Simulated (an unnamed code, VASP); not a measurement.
# One calculation of ScAl7N8, two programs

```
Al Sc N
1.0
     6.38500    0.00000    0.00000
    -3.19250    5.52957    0.00000
     0.00000    0.00000   10.10000
Al Sc N
14 2 16
Direct
  0.33333 0.16667 0.25000
  0.33333 0.16667 0.75000
  0.16667 0.83333 0.00000
  0.33333 0.66667 0.25000
  0.16667 0.83333 0.50000
  0.33333 0.66667 0.75000
  0.66667 0.33333 0.00000
  0.83333 0.16667 0.25000
  0.66667 0.33333 0.50000
  0.83333 0.16667 0.75000
  0.66667 0.83333 0.00000
  0.83333 0.66667 0.25000
  0.66667 0.83333 0.50000
  0.83333 0.66667 0.75000
  0.16667 0.33333 0.00000
  0.16667 0.33333 0.50000
  0.16667 0.33333 0.19100
  0.33333 0.16667 0.44100
  0.16667 0.33333 0.69100
  0.33333 0.16667 0.94100
  0.16667 0.83333 0.19100
  0.33333 0.66667 0.44100
  0.16667 0.83333 0.69100
  0.33333 0.66667 0.94100
  0.66667 0.33333 0.19100
  0.83333 0.16667 0.44100
  0.66667 0.33333 0.69100
  0.83333 0.16667 0.94100
  0.66667 0.83333 0.19100
  0.83333 0.66667 0.44100
  0.66667 0.83333 0.69100
  0.83333 0.66667 0.94100
```

Alike in both runs: task relaxation of cell and atoms; functional PBE; k mesh 4 × 4 × 3; no spin polarisation.

|  | VASP | unnamed code |
| --- | --- | --- |
| version | VASP 6.6.1 | unnamed code |
| potentials or method | VASP PAW PBE potentials, release 64 (Al, Sc_sv, N) | scalar-relativistic, plane waves, PAW |
| plane-wave cutoff (eV) | 600 | 420 |
| occupations | gaussian, width 0.01 eV | fixed |
| valence electrons in the cell | 144 | 144 |

|  | VASP | unnamed code | unnamed code less VASP |
| --- | --- | --- | --- |
| gap on the k mesh at the Fermi level, each at its own relaxed structure (eV) | 3.89 | 3.87 | -0.017 |
| relaxed volume (Å³/atom) | 11.08 | 11.09 | +0.015 |
| relaxed length of the cell vector where the two differ most in proportion (Å) | 6.368 | 6.371 | +0.0028 |

How long it took:

|  | VASP | unnamed code |
| --- | --- | --- |
| wall time | not given | 31 s |
| run on | 1 core | 8 threads |
| processor | virtual AMD Turin | Intel Xeon Platinum 8259CL (Skylake/Cascade Lake) |
| launch command | `mpirun -np 1 vasp_std > vasp.out` | `dft run input.yaml --threads 8 --pin off --max-ram 20480MiB --backend cpu --events-out ev --progress --plain --runs-dir out` |

Each run was timed once on a host shared with other jobs, which can slow it. The unnamed code's time covers its whole relaxation, of 7 steps. The unnamed code was a development build. These times show the scale of the cost.
